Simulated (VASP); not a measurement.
# Ga2O3 (R-3c) in VASP: notebook

Ga2O3 is run at these levels: PBE; tasks: single point.

All numbers are computed with VASP 6.6.1; they aren't measurements. Logs are shortened: lines on timing, memory, paths and dates and some standing lists are left out, and cuts for length are marked.

## (1) The cell of the first run

It takes space group R-3c (No. 167, trigonal). The conventional cell has a = 5.057 Å, b = 5.057 Å, c = 13.283 Å, α = 90.00°, β = 90.00°, γ = 120.00°. Within 2.6 Å of Ga (site symmetry 3) lie 6 O at 1.94 to 2.08 Å. O (site symmetry 2) has 4 Ga at 1.94 to 2.08 Å and 8 O at 2.66 to 2.83 Å within 2.9 Å.

## (2) Single point, PBE (strain +0.000 along x and y, -0.025 along z)

The input, INCAR:

```
PREC     = Accurate       # precision mode
ENCUT    = 520            # plane-wave cutoff, eV
EDIFF    = 1E-7           # SCF threshold, eV
ISMEAR   = 0              # smearing method
SIGMA    = 0.05           # smearing width, eV
LREAL    = F              # projectors in reciprocal space
LASPH    = T              # aspherical terms in the spheres
NELM     = 80             # most SCF steps
ALGO     = Normal         # electronic algorithm
ISIF     = 2              # what is computed and relaxed
LWAVE    = F              # write WAVECAR
LCHARG   = T              # write CHGCAR
GGA      = PE             # functional
LELF     = T              # ELF
LVHAR    = T            
NBANDS   = 55             # bands
```

The input, KPOINTS:

```
Automatic mesh
0
Gamma
  6 6 6
```

The input, POSCAR:

```
Ga2O3
1.0
    2.5287245560      1.4599598031      4.4275093335
   -2.5287245560      1.4599598031      4.4275093335
    0.0000000000     -2.9199196063      4.4275093334
Ga O
4 6
Direct
    0.3558687539      0.3558687539      0.3558687539
    0.1441312461      0.1441312461      0.1441312461
    0.6441312461      0.6441312461      0.6441312461
    0.8558687539      0.8558687539      0.8558687539
    0.5531733332      0.9468266668      0.2500000000
    0.2500000000      0.5531733332      0.9468266668
    0.9468266668      0.2500000000      0.5531733332
    0.4468266668      0.0531733332      0.7500000000
    0.7500000000      0.4468266668      0.0531733332
    0.0531733332      0.7500000000      0.4468266668
```

Potentials or basis: VASP PAW PBE potentials, release 64 (Ga_d, O).

The run is started by

```
$ cat potpaw_PBE.64/Ga_d/POTCAR potpaw_PBE.64/O/POTCAR > POTCAR
$ mpirun -np 1 vasp_std > vasp.out
```

OUTCAR:

```text
PREC = Accurate
   ENCUT = 520
   EDIFF = 1E-7
   ISMEAR = 0
   LREAL = F
   LASPH = T
   NELM = 80
   ISIF = 2
   GGA = PE

 ion  position               nearest neighbor table
   1  0.356  0.356  0.356-  10 1.94   8 1.94   9 1.94   6 2.08   5 2.08   7 2.08   2 2.81
   2  0.144  0.144  0.144-   9 1.94   8 1.94  10 1.94   7 2.08   5 2.08   6 2.08   1 2.81
   3  0.644  0.644  0.644-   7 1.94   5 1.94   6 1.94   9 2.08   8 2.08  10 2.08   4 2.81
   4  0.856  0.856  0.856-   6 1.94   5 1.94   7 1.94  10 2.08   8 2.08   9 2.08   3 2.81
   5  0.553  0.947  0.250-   3 1.94   4 1.94   1 2.08   2 2.08
   6  0.250  0.553  0.947-   4 1.94   3 1.94   1 2.08   2 2.08
   7  0.947  0.250  0.553-   3 1.94   4 1.94   2 2.08   1 2.08
   8  0.447  0.053  0.750-   1 1.94   2 1.94   3 2.08   4 2.08
   9  0.750  0.447  0.053-   2 1.94   1 1.94   3 2.08   4 2.08
  10  0.053  0.750  0.447-   1 1.94   2 1.94   4 2.08   3 2.08

  LATTYP: Found a trigonal (rhomboedric) cell.
 ALAT       =     5.3036562299
 COS(alpha) =     0.5453446407

  Lattice vectors:

 A1 = (   2.5287245560,   1.4599598031,   4.4275093335)
 A2 = (  -2.5287245560,   1.4599598031,   4.4275093335)
 A3 = (   0.0000000000,  -2.9199196063,   4.4275093334)

Analysis of symmetry for initial positions (statically):
=====================================================================
 Subroutine PRICEL returns:
 Original cell was already a primitive cell.

 Routine SETGRP: Setting up the symmetry group for a
 trigonal (rhombohedral) supercell.

 Subroutine GETGRP returns: Found 12 space group operations
 (whereof  6 operations were pure point group operations)
 out of a pool of 12 trial point group operations.

The static configuration has the point symmetry S_6 .
 The point group associated with its full space group is D_3d.

Analysis of symmetry for dynamics (positions and initial velocities):
=====================================================================
 Subroutine PRICEL returns:
 Original cell was already a primitive cell.

 Routine SETGRP: Setting up the symmetry group for a
 trigonal (rhombohedral) supercell.

 Subroutine GETGRP returns: Found 12 space group operations
 (whereof  6 operations were pure point group operations)
 out of a pool of 12 trial point group operations.

The dynamic configuration has the point symmetry S_6 .
 The point group associated with its full space group is D_3d.

 Subroutine INISYM returns: Found 12 space group operations
[... 115 lines left out ...]
   EDIFFG = 0.1E-05   stopping-criterion for IOM
   NSW    =      0    number of steps for IOM
   IBRION =     -1    ionic relax: 0-MD 1-quasi-New 2-CG
   NFREE  =      0    steps in history (QN), initial steepest desc. (CG)
   ISIF   =      2    stress and relaxation
   ISYM   =      2    0-nonsym 1-usesym 2-fastsym
   POTIM  = 0.5000    time-step for ionic-motion
   TEBEG  =    0.0;   TEEND  =   0.0 temperature during run
   PSTRESS=    0.0 pullay stress
   NELECT =      88.0000    total number of electrons
   NUPDOWN=      -1.0000    fix difference up-down
   EMIN   =  10.00;   EMAX   =-10.00  energy-range for DOS
   EFERMI =   0.00;   METHOD = LEGACY
   ISMEAR =     0;   SIGMA  =   0.05  broadening in eV -4-tet -1-fermi 0-gaus
   EFERMI_NEDOS =   21; number of points for ismear=-14 and -15
   IALGO  =     38    algorithm
   IMIX   =      4    mixing-type and parameters
     AMIX     =   0.40;   BMIX     =  1.00
     AMIX_MAG =   1.60;   BMIX_MAG =  1.00
  volume/ion in A,a.u.               =       9.81        66.18
  Fermi-wavevector in a.u.,A,eV,Ry     =   1.579009  2.983895 33.923000  2.493270
  Thomas-Fermi vector in A             =   2.679454
   LORBIT       =      0    0 simple, 1 ext, 2 COOP (PROOUT), +10 PAW based schemes
   GGA     = PE    functional components
   LHFCALC =     F    Hartree Fock is set to
   AEXX    =    0.0000 exact exchange contribution
   IVDW    =     0    specifies the selected vdW correction
   LEPSILON=     F    determine dielectric tensor
   LRPA    =     F    only Hartree local field effects (RPA)
 non-spin polarized calculation
 Gauss-broadening in eV      SIGMA  =   0.05
  energy-cutoff  :      520.00
  volume of cell :       98.07
 maximum number of plane-waves:      2662
   NGX = 19   NGY = 19   NGZ = 19

 number of electron      88.0000021 magnetization

 Free energy of the ion-electron system (eV)
  ---------------------------------------------------
  ext. energy  EPLUGINS =         0.00000000
  ---------------------------------------------------
  free energy    TOTEN  =       -59.30714381 eV

  energy without entropy =      -59.30714381  energy(sigma->0) =      -59.30714381

 E-fermi :   4.6976     XC(G=0): -12.1093

 val. band max:        4.3951284530   @ k =  -0.1667   0.1667   0.0000
 cond. band min:       7.0037462800   @ k =   0.0000   0.0000   0.0000
 fundamental gap:      2.6086178270
 Fermi energy:         4.6975786398

 k-point     1 :       0.0000    0.0000    0.0000
  band No.  band energies     occupation
      1     -14.4957      2.00000
      2     -12.5414      2.00000
      3     -12.5414      2.00000
      4     -12.5123      2.00000
      5     -12.5123      2.00000
      6     -12.4380      2.00000
[... 1381 lines left out ...]
     54      16.2851      0.00000
     55      16.5873      0.00000

 [... further k-points ...]
[... 5 lines left out ...]
  --------------------------------------------------------------------------------------
  -------------------------------------------------------------------------------------
  Total        2.4353904      2.4353904      6.0349804     -0.0000000      0.0000000     -0.0000000
  in kB       39.7856088     39.7856088     98.5900959     -0.0000000      0.0000000     -0.0000000
  external PRESSURE =      59.3871045 kB  Pullay stress =       0.0000000 kB

 VOLUME and BASIS-vectors are now :
 -----------------------------------------------------------------------------
  energy-cutoff  :      520.00
  volume of cell :       98.07
      direct lattice vectors                 reciprocal lattice vectors
     2.528724556  1.459959803  4.427509333     0.197728139  0.114158394  0.075286873
    -2.528724556  1.459959803  4.427509333    -0.197728139  0.114158394  0.075286873
     0.000000000 -2.919919606  4.427509333     0.000000000 -0.228316788  0.075286873

 POSITION                                       TOTAL-FORCE (eV/Angst)
 -----------------------------------------------------------------------------------
      0.00000     -0.00000      4.72684        -0.000000     -0.000000      0.171831
      0.00000     -0.00000      1.91443        -0.000000      0.000000     -0.171831
      0.00000     -0.00000      8.55569        -0.000000      0.000000     -0.171831
      0.00000     -0.00000     11.36810        -0.000000     -0.000000      0.171831
     -0.99544      1.45996      7.74814         0.011265     -0.000000      0.000000
     -0.76664     -1.59206      7.74814        -0.005632      0.009756      0.000000
      1.76208      0.13210      7.74814        -0.005632     -0.009756     -0.000000
      0.99544     -1.45996      5.53439        -0.011265     -0.000000      0.000000
      0.76664      1.59206      5.53439         0.005632     -0.009756     -0.000000
     -1.76208     -0.13210      5.53439         0.005632      0.009756      0.000000
 -----------------------------------------------------------------------------------
    total drift:                               -0.000000      0.000000     -0.000000

  FREE ENERGIE OF THE ION-ELECTRON SYSTEM (eV)
  ---------------------------------------------------
  free  energy   TOTEN  =       -59.3071438121 eV

  energy  without entropy=      -59.3071438121  energy(sigma->0) =      -59.30714381
```

OSZICAR:

```text
N       E                     dE             d eps       ncg     rms          rms(c)
DAV:   1     0.119401816417E+04    0.11940E+04   -0.39661E+04  4313   0.300E+03
DAV:   2     0.196399310746E+03   -0.99762E+03   -0.93475E+03  3568   0.813E+02
DAV:   3    -0.480177843204E+02   -0.24442E+03   -0.23794E+03  4049   0.259E+02
DAV:   4    -0.671980761028E+02   -0.19180E+02   -0.18964E+02  4450   0.790E+01
DAV:   5    -0.678817050103E+02   -0.68363E+00   -0.68193E+00  4514   0.153E+01    0.171E+01
DAV:   6    -0.592069929052E+02    0.86747E+01   -0.28321E+01  6287   0.590E+01    0.462E+00
DAV:   7    -0.593523817785E+02   -0.14539E+00   -0.28539E+00  3953   0.951E+00    0.324E+00
DAV:   8    -0.593373449580E+02    0.15037E-01   -0.46354E-01  5332   0.539E+00    0.128E+00
DAV:   9    -0.593061295927E+02    0.31215E-01   -0.17632E-01  5634   0.467E+00    0.207E-01
DAV:  10    -0.593069816287E+02   -0.85204E-03   -0.11812E-02  4970   0.104E+00    0.561E-02
DAV:  11    -0.593071236352E+02   -0.14201E-03   -0.14766E-03  4242   0.425E-01    0.205E-02
DAV:  12    -0.593071419488E+02   -0.18314E-04   -0.22963E-04  4393   0.138E-01    0.121E-02
DAV:  13    -0.593071444548E+02   -0.25060E-05   -0.25417E-05  4691   0.305E-02    0.565E-03
DAV:  14    -0.593071437709E+02    0.68388E-06   -0.26666E-06  5009   0.122E-02    0.124E-03
DAV:  15    -0.593071436033E+02    0.16764E-06   -0.36499E-07  3849   0.869E-03    0.846E-04
DAV:  16    -0.593071437729E+02   -0.16962E-06   -0.22480E-07  2923   0.299E-03    0.586E-04
DAV:  17    -0.593071438121E+02   -0.39261E-07   -0.37409E-08  2404   0.204E-03
   1 F= -.59307144E+02 E0= -.59307144E+02  d E =-.100711E-18
```

stdout:

```text
POSCAR found type information on POSCAR GaO
 POSCAR found :  2 types and      10 ions
 scaLAPACK will be used
 LDA part: xc-table for (Slater+PW92), standard interpolation
 POSCAR, INCAR and KPOINTS ok, starting setup
 FFT: planning ... GRIDC
 FFT: planning ... GRID_SOFT
 FFT: planning ... GRID
 WAVECAR not read
 entering main loop
```

Run time: 3.8 min. Hardware: 1 thread of Intel Xeon Platinum 8259CL at 2.50GHz (Skylake/Cascade Lake), shared host; peak memory 0.3 GiB.

What came out:

| Item | Value |
| --- | --- |
| Free energy | -59.3071 eV |
| Pressure | 5.9 GPa |
| Largest force | 0.172 eV/Å |
| Band gap on the k mesh | 2.61 eV (least direct gap 2.83 eV) |

Forces on the atoms (eV/Å):
```
Ga   0.000  0.000  0.172
Ga   0.000  0.000 -0.172
Ga   0.000  0.000 -0.172
Ga   0.000  0.000  0.172
O    0.011  0.000  0.000
O   -0.006  0.010  0.000
O   -0.006 -0.010  0.000
O   -0.011  0.000  0.000
O    0.006 -0.010  0.000
O    0.006  0.010  0.000
```

Caveat: the cell differs from its parent crystal (strain +0.000 along x and y, -0.025 along z); the stress differs along the axes, from 4 to 10 GPa.

## (3) Single point, PBE (strain -0.025 along x and y, +0.050 along z)

The input, INCAR:

```
SYSTEM = Ga2O3
PREC = Accurate
ENCUT = 520
EDIFF = 1E-7
ISMEAR = 0
SIGMA = 0.05
LREAL = .FALSE.
LASPH = .TRUE.
NELM = 80
ALGO = Normal
ISIF = 2
LWAVE = .FALSE.
LCHARG = .FALSE.
GGA = PE
NBANDS = 55
```

The input, KPOINTS:

```
Automatic mesh
0
G
  6 6 6
  0 0 0
```

POSCAR: that of step 2 with these lines changed.

```diff
@@ -2,5 +2,5 @@
 1.0
-    2.5287245560      1.4599598031      4.4275093335
-   -2.5287245560      1.4599598031      4.4275093335
-    0.0000000000     -2.9199196063      4.4275093334
+    2.4655064421      1.4234608080      4.7680869745
+   -2.4655064421      1.4234608080      4.7680869745
+    0.0000000000     -2.8469216161      4.7680869745
 Ga O
```

Potentials or basis: VASP PAW PBE potentials, release 64 (Ga_d, O).

The run is started by

```
$ cat potpaw_PBE.64/Ga_d/POTCAR potpaw_PBE.64/O/POTCAR > POTCAR
$ mpirun -np 1 vasp_std > vasp.out
```

It took 4.5 min on 1 thread of Intel Xeon Platinum 8259CL at 2.50GHz (Skylake/Cascade Lake), shared host; peak memory 0.32 GiB.

Results (log left out):

```yaml
Free_energy: -59.0810 eV
Pressure: 2.8 GPa
Largest_force: 0.332 eV/Å
Band_gap_on_the_k_mesh: 2.29 eV (least direct gap 2.43 eV)
```

Forces in eV/Å, atoms in the order of the input:
```
Ga   0.000  0.000 -0.332
Ga   0.000  0.000  0.332
Ga   0.000  0.000  0.332
Ga   0.000  0.000 -0.332
O    0.004  0.000  0.000
O   -0.002  0.003  0.000
O   -0.002 -0.003  0.000
O   -0.004  0.000  0.000
O    0.002 -0.003  0.000
O    0.002  0.003  0.000
```

Stress tensor (GPa, compression positive):
```
  9.49   0.00   0.00
  0.00   9.49   0.00
  0.00   0.00 -10.53
```

Levels at points of the mesh, in eV from the valence-band top:
```
           k point  band 40  band 41  band 42  band 43  band 44  band 45  band 46  band 47  band 48  band 49
(0.00, 0.00, 0.00)    -0.71    -0.15    -0.15    -0.14    -0.14     2.29     6.05     6.86     8.83     9.10
(0.50, 0.00, 0.00)    -1.15    -0.99    -0.99    -0.28    -0.28     5.74     5.74     6.37     6.37     9.67
(0.50, 0.50, 0.00)    -0.91    -0.91    -0.81    -0.43    -0.24     5.95     6.18     7.22     7.36     8.30
(0.50, 0.50, 0.50)    -1.57    -0.15    -0.15    -0.15    -0.15     5.45     5.45     7.24     7.24     9.57
```

Caveat: the cell differs from its parent crystal (strain -0.025 along x and y, +0.050 along z); the stress differs along the axes, from -11 to 9 GPa.

[end of part 1 of 2]
